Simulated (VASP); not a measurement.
# MgO (Fm-3m) in VASP: notebook, part 2 of 2

VASP 6.6.1. Earlier steps stand in the parts before.

### Step 4. Single point, r2SCAN+rVV10 (10.06 Å³/atom)

This run uses another cell than the first one, of 10.06 Å³/atom.

File POSCAR:

```
MgO
1.0
    0.0000000000      2.1587815280      2.1587815280
    2.1587815280      0.0000000000      2.1587815280
    2.1587815280      2.1587815280      0.0000000000
Mg O
1 1
Direct
    0.0000000000      0.0000000000      0.0000000000
    0.5000000000      0.5000000000      0.5000000000
```

File INCAR.step1:

```
SYSTEM = MgO
PREC = Accurate
ENCUT = 660
ISMEAR = 0
SIGMA = 0.02
LREAL = .FALSE.
LASPH = .TRUE.
NELM = 120
NBANDS = 11
GGA = PE
ALGO = Normal
EDIFF = 1E-5
LWAVE = .TRUE.
LCHARG = .FALSE.
GGA_COMPAT = .FALSE.
```

File INCAR.step2:

```
SYSTEM = MgO
PREC = Accurate
ENCUT = 660
EDIFF = 1E-6
ISMEAR = 0
SIGMA = 0.02
LREAL = .FALSE.
LASPH = .TRUE.
NELM = 120
ALGO = Normal
ISIF = 2
LWAVE = .FALSE.
LCHARG = .FALSE.
METAGGA = R2SCAN
LMIXTAU = .TRUE.
LUSE_VDW = .TRUE.
IVDW_NL = 2
BPARAM = 11.95
CPARAM = 0.0093
NBANDS = 11
ISTART = 1
GGA_COMPAT = .FALSE.
```

File KPOINTS:

```
regular mesh
0
G
  10 10 10
  0 0 0
```

Potentials or basis: VASP PAW PBE potentials, release 64 (Mg, O).

Run with:

```bash
$ cat potpaw_PBE.64/Mg/POTCAR potpaw_PBE.64/O/POTCAR > POTCAR
$ cp INCAR.step1 INCAR
$ mpirun -np 1 vasp_std > vasp.out
$ cp INCAR.step2 INCAR
$ mpirun -np 1 vasp_std > vasp.out
```

OUTCAR:

```text
SYSTEM = MgO
   PREC = Accurate
   ENCUT = 660
   EDIFF = 1E-6
   ISMEAR = 0
   LREAL = .FALSE.
   LASPH = .TRUE.
   NELM = 120
   ISIF = 2
   METAGGA = R2SCAN
   IVDW_NL = 2
   BPARAM = 11.95
   ISTART = 1

 ion  position               nearest neighbor table
   1  0.000  0.000  0.000-   2 2.16   2 2.16   2 2.16   2 2.16   2 2.16   2 2.16
   2  0.500  0.500  0.500-   1 2.16   1 2.16   1 2.16   1 2.16   1 2.16   1 2.16

  LATTYP: Found a face centered cubic cell.
 ALAT       =     4.3175630560

  Lattice vectors:

 A1 = (   0.0000000000,   2.1587815280,   2.1587815280)
 A2 = (   2.1587815280,   0.0000000000,   2.1587815280)
 A3 = (   2.1587815280,   2.1587815280,   0.0000000000)

Analysis of symmetry for initial positions (statically):
=====================================================================
 Subroutine PRICEL returns:
 Original cell was already a primitive cell.

 Routine SETGRP: Setting up the symmetry group for a
 face centered cubic supercell.

 Subroutine GETGRP returns: Found 48 space group operations
 (whereof 48 operations were pure point group operations)
 out of a pool of 48 trial point group operations.

The static configuration has the point symmetry O_h .

Analysis of symmetry for dynamics (positions and initial velocities):
=====================================================================
 Subroutine PRICEL returns:
 Original cell was already a primitive cell.

 Routine SETGRP: Setting up the symmetry group for a
 face centered cubic supercell.

 Subroutine GETGRP returns: Found 48 space group operations
 (whereof 48 operations were pure point group operations)
 out of a pool of 48 trial point group operations.

The dynamic configuration has the point symmetry O_h .

 Subroutine INISYM returns: Found 48 space group operations
 (whereof 48 operations are pure point group operations),
 and found     1 'primitive' translations

----------------------------------------------------------------------------------------
[... 116 lines left out ...]
  Thomas-Fermi vector in A             =   2.339539
   LORBIT       =      0    0 simple, 1 ext, 2 COOP (PROOUT), +10 PAW based schemes
   METAGGA = R2SCAN    functional components
   LHFCALC =     F    Hartree Fock is set to
   AEXX    =    0.0000 exact exchange contribution
   IVDW_NL    =     2    kernel type
   BPARAM     =11.9500
   IVDW    =     0    specifies the selected vdW correction
   LEPSILON=     F    determine dielectric tensor
   LRPA    =     F    only Hartree local field effects (RPA)
 non-spin polarized calculation
 Gauss-broadening in eV      SIGMA  =   0.02
  energy-cutoff  :      660.00
  volume of cell :       20.12
 maximum number of plane-waves:       794
 NGX is ok and might be reduce to    28

 number of electron       8.0000001 magnetization

 Free energy of the ion-electron system (eV)
  ---------------------------------------------------
  ext. energy  EPLUGINS =         0.00000000
  ---------------------------------------------------
  free energy    TOTEN  =       -15.81823230 eV

  energy without entropy =      -15.81823230  energy(sigma->0) =      -15.81823230

 E-fermi :   2.4216     XC(G=0): -11.2584

 val. band max:        2.2401258213   @ k =   0.0000   0.0000   0.0000
 cond. band min:       7.0856465064   @ k =   0.0000   0.0000   0.0000
 fundamental gap:      4.8455206851
 Fermi energy:         2.4215954047

 k-point     1 :       0.0000    0.0000    0.0000
  band No.  band energies     occupation
      1     -15.6017      2.00000
      2       2.2401      2.00000
      3       2.2401      2.00000
      4       2.2401      2.00000
      5       7.0856      0.00000
      6      18.5957      0.00000
      7      18.5957      0.00000
      8      18.5957      0.00000
      9      22.5049      0.00000
     10      24.2401      0.00000
     11      24.2401      0.00000
[... 309 lines left out ...]
 k-point    24 :       0.4000    0.3000    0.0000
  band No.  band energies     occupation
      1     -14.5525      2.00000
      2      -1.1095      2.00000
      3       1.0217      2.00000
      4       1.2188      2.00000
      5      12.0353      0.00000
      6      13.0762      0.00000
      7      16.1716      0.00000
      8      20.6825      0.00000
      9      20.8877      0.00000
     10      27.5638      0.00000
     11      29.1731      0.00000

 [... further k-points ...]
[... 5 lines left out ...]
  --------------------------------------------------------------------------------------
  -------------------------------------------------------------------------------------
  Total       -1.6973901     -1.6973901     -1.6973901      0.0000000      0.0000000      0.0000000
  in kB     -135.1562619   -135.1562619   -135.1562619      0.0000000      0.0000000      0.0000000
  external PRESSURE =    -135.1562619 kB  Pullay stress =       0.0000000 kB

 VOLUME and BASIS-vectors are now :
 -----------------------------------------------------------------------------
  energy-cutoff  :      660.00
  volume of cell :       20.12
      direct lattice vectors                 reciprocal lattice vectors
     0.000000000  2.158781528  2.158781528    -0.231612136  0.231612136  0.231612136
     2.158781528  0.000000000  2.158781528     0.231612136 -0.231612136  0.231612136
     2.158781528  2.158781528  0.000000000     0.231612136  0.231612136 -0.231612136

 POSITION                                       TOTAL-FORCE (eV/Angst)
 -----------------------------------------------------------------------------------
      0.00000      0.00000      0.00000         0.000000     -0.000000     -0.000000
      2.15878      2.15878      2.15878         0.000000      0.000000      0.000000
 -----------------------------------------------------------------------------------
    total drift:                                0.000000      0.000000      0.000000

  FREE ENERGIE OF THE ION-ELECTRON SYSTEM (eV)
  ---------------------------------------------------
  free  energy   TOTEN  =       -15.8182323047 eV

  energy  without entropy=      -15.8182323047  energy(sigma->0) =      -15.81823230
```

OUTCAR.step1:

```text
SYSTEM = MgO
   PREC = Accurate
   ENCUT = 660
   ISMEAR = 0
   LREAL = .FALSE.
   LASPH = .TRUE.
[... 558 lines left out ...]
      0.00000      0.00000      0.00000         0.000000     -0.000000     -0.000000
      2.15878      2.15878      2.15878        -0.000000      0.000000      0.000000
 -----------------------------------------------------------------------------------
    total drift:                                0.000000      0.000000      0.000000

  FREE ENERGIE OF THE ION-ELECTRON SYSTEM (eV)
  ---------------------------------------------------
  free  energy   TOTEN  =       -11.8963831691 eV

  energy  without entropy=      -11.8963831691  energy(sigma->0) =      -11.89638317
```

It took 2.1 min on 1 thread of Intel Xeon 8481C, shared host; peak memory 0.27 GiB.

What came out:

- Free energy: -15.8182 eV
- Pressure: -13.5 GPa
- Band gap on the k mesh: 4.85 eV

Levels at points of the mesh, in eV from the valence-band top:
```
           k point  band 2  band 3  band 4  band 5  band 6  band 7
(0.00, 0.00, 0.00)    0.00    0.00    0.00    4.85   16.36   16.36
(0.50, 0.00, 0.00)   -4.31   -0.60   -0.60    8.27   12.90   16.62
(0.50, 0.50, 0.00)   -3.82   -1.28   -1.28    9.87   10.22   13.44
```

Caveat: the cell stands under tension; the PAW data sets were made with another functional, which shifts forces and pressure a little. r2SCAN opens gaps a little over a GGA but as a rule still falls short of measured ones.

### Step 5. The runs side by side

| cell | gap on the mesh (eV) | pressure (GPa) |
| --- | --- | --- |
| a = 2.906 Å, angles 60.0°, 2 atoms | 6.35 | 10.5 |
| a = 2.996 Å, angles 60.0°, 2 atoms | 5.39 | -6.1 |
| a = 3.053 Å, angles 60.0°, 2 atoms | 4.85 | -13.5 |

Alike in all rows: task single point; level r2SCAN+rVV10; potentials or basis VASP PAW PBE potentials, release 64 (Mg, O); no spin polarisation; k mesh 10 × 10 × 10; cutoff (eV) 660; smearing gaussian 0.02 eV.

Caveats: the PAW data sets were made with another functional, which shifts forces and pressure a little; the cell stands under tension (at least some runs); the cell stands under pressure (at least some runs).

Total energies depend on the potentials used, so only differences within one code and one set of settings carry meaning.
